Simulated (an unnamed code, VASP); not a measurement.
Ca2Al2O3: VASP beside the unnamed code

```xyz
14
Lattice="-3.6665 3.6665 3.6665 3.6665 -3.6665 3.6665 3.6665 3.6665 -3.6665" Properties=species:S:1:pos:R:3 pbc="T T T"
Ca    1.8163   -1.8163    1.8503
Ca    1.8503    1.8163   -1.8163
Ca   -1.8163    1.8503    1.8163
Ca    1.8163    1.8163    1.8163
Al    0.0121    3.6786   -0.0121
Al   -0.0121    0.0121    3.6786
Al    3.6786   -0.0121    0.0121
Al   -0.0121   -0.0121   -0.0121
O     1.8333    0.1989    3.6665
O     3.4676    3.6665   -1.8333
O     0.1989    3.6665    1.8333
O    -1.8333    3.4676    3.6665
O     3.6665   -1.8333    3.4676
O     3.6665    1.8333    0.1989
```

Alike in both runs: functional PBE; k mesh 6 × 6 × 6; occupations gaussian, width 0.1 eV; no spin polarisation.

The unnamed code relaxed the structure, and its values are those at the end. VASP's run is a single point on that final structure, the one shown.

|  | VASP | unnamed code |
| --- | --- | --- |
| version | VASP 6.6.1 | unnamed code |
| potentials or method | VASP PAW PBE potentials, release 64 (Ca_sv, Al, O) | scalar-relativistic, plane waves, PAW |
| plane-wave cutoff (eV) | 520 | 420 |
| valence electrons in the cell | 88 | 88 |

|  | VASP | unnamed code | unnamed code less VASP |
| --- | --- | --- | --- |
| gap on the k mesh at the Fermi level (eV) | none | none | - |
| pressure (GPa) | 2.4 | 2.2 | -0.17 |
| rms of the force components (eV/Å) | 0.006 | 0.004 | -0.0021 |

A gap of «none» marks a metal or a gap that the smearing closes. With one functional, cell and mesh, what is left measures potentials, basis and numerics. The unnamed code's warnings: stress scf threshold loose.

How long it took:

|  | VASP | unnamed code |
| --- | --- | --- |
| wall time | not given | 47 s |
| run on | 1 core | 1 thread |
| processor | AMD EPYC 9R14 (Zen 4) | Intel Xeon 6975P-C (Granite Rapids) |
| launch command | `mpirun -np 1 vasp_std > vasp.out` | `dft run input.yaml --threads 1 --pin off --max-ram 2560MiB --backend cpu --events-out ev --progress --plain --runs-dir out` |

Each time is that of a single run on a host shared with other jobs, which can slow it. The unnamed code's time covers its whole relaxation, of 5 steps. The unnamed code was a development build.
